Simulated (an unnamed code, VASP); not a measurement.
**Ni: VASP beside the unnamed code**

INCAR

```
PREC     = Accurate       # precision mode
ENCUT    = 520            # plane-wave cutoff, eV
EDIFF    = 1E-7           # SCF threshold, eV
ISMEAR   = -1             # smearing method
SIGMA    = 0.1            # smearing width, eV
LREAL    = False          # projectors in reciprocal space
LASPH    = True           # aspherical terms in the spheres
NELM     = 60             # most SCF steps
ALGO     = Normal         # electronic algorithm
ISIF     = 2              # what is computed and relaxed
LWAVE    = False          # write WAVECAR
LCHARG   = False          # write CHGCAR
NBANDS   = 11             # bands
```

File KPOINTS:

```
regular mesh
0
Gamma
  26 26 26
```

The input POSCAR:

```
Ni
1.0
    0.0000000000      1.7104399105      1.7104399105
    1.7104399105      0.0000000000      1.7104399105
    1.7104399105      1.7104399105      0.0000000000
Ni
1
Direct
    0.0000000000      0.0000000000      0.0000000000
```

Input for the unnamed code:

```yaml
crystal:
  lattice:
    - [0.0, 1.7104399105, 1.7104399105]
    - [1.7104399105, 0.0, 1.7104399105]
    - [1.7104399105, 1.7104399105, 0.0]
  atoms:
    - { symbol: Ni, position: [0.0, 0.0, 0.0] }
hamiltonian:
  xc: lda
  pseudopotentials:
    kind: paw
    paw:
      Ni: "pseudopotentials/Ni.paw"
basis:
  ecutwfc: 420
  fft_grid_basis: typed
kpoints:
  mp_grid: { grid: [26, 26, 26], shift: [0, 0, 0] }
magnetization:
  spin_polarized: false
scf:
  occupations: { method: fermi_dirac, width: 0.1 }
  lower_state_search: "off"
output:
  stress: true
```

Alike in both runs: task single point; functional LDA; k mesh 26 × 26 × 26; occupations fermi-dirac, width 0.1 eV; no spin polarisation.

```csv
,VASP,unnamed code
version,VASP 6.6.1,unnamed code
potentials or method,"VASP PAW LDA potentials, release 64 (Ni), cutoff 520 eV","plane waves (420 eV) with PAW, scalar-relativistic"
valence electrons in the cell,10,18
```

|  | VASP | unnamed code | unnamed code less VASP |
| --- | --- | --- | --- |
| pressure (GPa) | 0.0 | 0.1 | +0.06 |

LDA's correlation is that of Perdew and Zunger in VASP and of Perdew and Wang (1992) in the unnamed code. VASP's potentials hold 10 valence electrons a cell and the unnamed code's 18, so a difference there can come from the potentials and not from the codes.

How long it took:

|  | VASP | unnamed code |
| --- | --- | --- |
| wall time | not given | 2.8 s |
| run on | 1 core | 2 threads |
| processor | Intel Xeon 6975P-C | Arm Neoverse V1 |
| launch command | `mpirun -np 1 vasp_std > vasp.out` | `dft run input.yaml --threads 2 --pin off --max-ram 5120MiB --backend cpu --events-out ev --progress --plain --runs-dir out` |

Each run was timed once on a shared host, so it is rough. A run may also have computed things that aren't shown. The unnamed code was a development build. These times show the scale of the cost.
